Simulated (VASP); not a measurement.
Wanted: the native input for a VASP 6.6.1 run.

```
Task                   : single point
Functional             : r2SCAN
Potentials or basis    : VASP PAW PBE potentials, release 64 (Sb, Al, Bi_d)
Cutoff                 : 550 eV
k mesh                 : 6 × 6 × 4
Occupations            : gaussian, width 0.01 eV
Spin                   : no spin polarisation
Dipole correction      : no
Further INCAR settings : ALGO = Normal; EDIFF = 1e-06; NBANDS = 21
```

Crystal: Al2BiSb.

```
Sb Al Bi
1.0
     4.30156    0.00000    0.00000
     0.00000    4.30156    0.00000
     0.00000    0.00000    6.26137
Sb Al Bi
1 2 1
Cartesian
  0.0000 0.0000 0.0000
  0.0000 2.1508 4.7364
  2.1508 0.0000 1.5250
  2.1508 2.1508 3.1307
```

This cell differs from its parent crystal: biaxial xy strain -3.0%.

One way to write it, as run:

POSCAR

```
Al2BiSb
1.0
    4.3015614591      0.0000000000      0.0000000000
    0.0000000000      4.3015614591      0.0000000000
    0.0000000000      0.0000000000      6.2613654792
Sb Al Bi
1 2 1
Direct
    0.0000000000      0.0000000000      0.0000000000
    0.0000000000      0.5000000000      0.7564499825
    0.5000000000      0.0000000000      0.2435500175
    0.5000000000      0.5000000000      0.5000000000
```

INCAR.step1

```
SYSTEM = Al2BiSb
ALGO     = Normal         ! electronic algorithm
EDIFF    = 1E-5           ! SCF threshold, eV
ENCUT    = 550            ! plane-wave cutoff, eV
GGA      = PE             ! functional
GGA_COMPAT= .FALSE.      
ISMEAR   = 0              ! smearing method
LASPH    = .TRUE.         ! aspherical terms in the spheres
LCHARG   = .FALSE.        ! write CHGCAR
LREAL    = .FALSE.        ! projectors in reciprocal space
LWAVE    = .TRUE.         ! write WAVECAR
NBANDS   = 21             ! bands
NELM     = 120            ! most SCF steps
PREC     = Accurate       ! precision mode
SIGMA    = 0.01           ! smearing width, eV
```

INCAR.step2

```
SYSTEM = Al2BiSb
ALGO     = Normal         ! electronic algorithm
EDIFF    = 1E-6           ! SCF threshold, eV
ENCUT    = 550            ! plane-wave cutoff, eV
GGA_COMPAT= .FALSE.      
ISIF     = 2              ! what is computed and relaxed
ISMEAR   = 0              ! smearing method
ISTART   = 1            
LASPH    = .TRUE.         ! aspherical terms in the spheres
LCHARG   = .TRUE.         ! write CHGCAR
LELF     = .TRUE.         ! ELF
LMIXTAU  = .TRUE.       
LREAL    = .FALSE.        ! projectors in reciprocal space
LVHAR    = .TRUE.       
LWAVE    = .FALSE.        ! write WAVECAR
METAGGA  = R2SCAN         ! meta-GGA
NBANDS   = 21             ! bands
NELM     = 120            ! most SCF steps
PREC     = Accurate       ! precision mode
SIGMA    = 0.01           ! smearing width, eV
```

KPOINTS

```
k-points
0
G
  6 6 4
  0 0 0
```

Potentials or basis: VASP PAW PBE potentials, release 64 (Sb, Al, Bi_d).

Command:

```bash
$ cat potpaw_PBE.64/Sb/POTCAR potpaw_PBE.64/Al/POTCAR potpaw_PBE.64/Bi_d/POTCAR > POTCAR
$ cp INCAR.step1 INCAR
$ mpirun -np 1 vasp_std > vasp.out
$ cp INCAR.step2 INCAR
$ mpirun -np 1 vasp_std > vasp.out
```

It gave:

The pressure is 3.5 GPa and the largest force is 0.042 eV/Å. The band gap on the k mesh is 0.89 eV (least direct gap 1.23 eV).

Caveat: the cell differs from its parent crystal (biaxial xy strain -3.0%); the cell stands under pressure; the PAW data sets were made with another functional, which shifts forces and pressure a little; spin-orbit coupling is left out, which moves the levels of the heavy elements.

Run time: 4.9 min on 1 thread of Intel Xeon 8259CL (shared host), peak memory 0.31 GiB.
